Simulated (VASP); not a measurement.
A run of VASP 6.6.1:

The input INCAR:

```
  PREC = Accurate
  ENCUT = 500
  EDIFF = 1E-6
  ISMEAR = -1
  SIGMA = 0.05
  LREAL = False
  LASPH = True
  NELM = 120
  ALGO = Normal
  ISIF = 2
  LWAVE = False
  LCHARG = True
  GGA = PS
  LELF = True
  LVHAR = True
  NBANDS = 12
  GGA_COMPAT = False
```

Contents of KPOINTS:

```
Automatic mesh
0
Gamma
  10 10 10
```

File POSCAR:

```
SbAs
1.0
    2.0528413133      1.1852084849      3.7533946567
   -2.0528413133      1.1852084849      3.7533946567
    0.0000000000     -2.3704169696      3.7533946567
Sb As
1 1
Direct
    0.7709015900      0.7709015900      0.7709015900
    0.2291004100      0.2291004100      0.2291004100
```

Potentials or basis: VASP PAW PBE potentials, release 64 (Sb, As).

Launch:

```console
$ cat potpaw_PBE.64/Sb/POTCAR potpaw_PBE.64/As/POTCAR > POTCAR
$ mpirun -np 1 vasp_std > vasp.out
```

Hardware: 1 thread of Intel Xeon 8481C, on a shared host.

Estimate the wall time of this run.

Wall time 49 s on 1 thread of Intel Xeon 8481C, on a shared host, peak memory 0.23 GiB. Counts: scf iterations 12, k points 116.
